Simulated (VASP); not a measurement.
V, 2 atoms in the cell. It takes space group Fd-3m (No. 227, cubic). The conventional cell has a = 5.374 Å, b = 5.374 Å, c = 5.374 Å, α = 90.00°, β = 90.00°, γ = 90.00°. V (site symmetry -43m) has 4 V at 2.33 Å within 3.1 Å.  This cell differs from its parent crystal: volume scaled by 0.95.

| Property | Result |
| --- | --- |
| Program | VASP 6.6.1 |
| Task | electric field gradients |
| Functional | PBE |
| Potentials or basis | VASP PAW PBE potentials, release 64 (V_sv) |
| Cutoff | 520 eV |
| k mesh | 10 × 10 × 10 |
| Occupations | fermi-dirac, width 0.08 eV |
| Spin | collinear spin, ferromagnetic start |
| Starting moments | [1.5, 1.5] μB |
| Dipole correction | no |
| Further INCAR settings | ALGO = Normal; EDIFF = 1e-08; NBANDS = 24 |

Potentials or basis: VASP PAW PBE potentials, release 64 (V_sv).

Launch:

```sh
$ cat potpaw_PBE.64/V_sv/POTCAR > POTCAR
$ mpirun -np 1 vasp_std > vasp.out
```

Hardware: 1 thread of Intel(R) Xeon(R) 6975P-C (Granite Rapids) (shared host).

Question: Estimate the wall time of this run.

Answer: Run time: 44 s on 1 thread of Intel(R) Xeon(R) 6975P-C (Granite Rapids), with other jobs on the host, peak memory 0.2 GiB. Counts: scf iterations 18, k points 47.
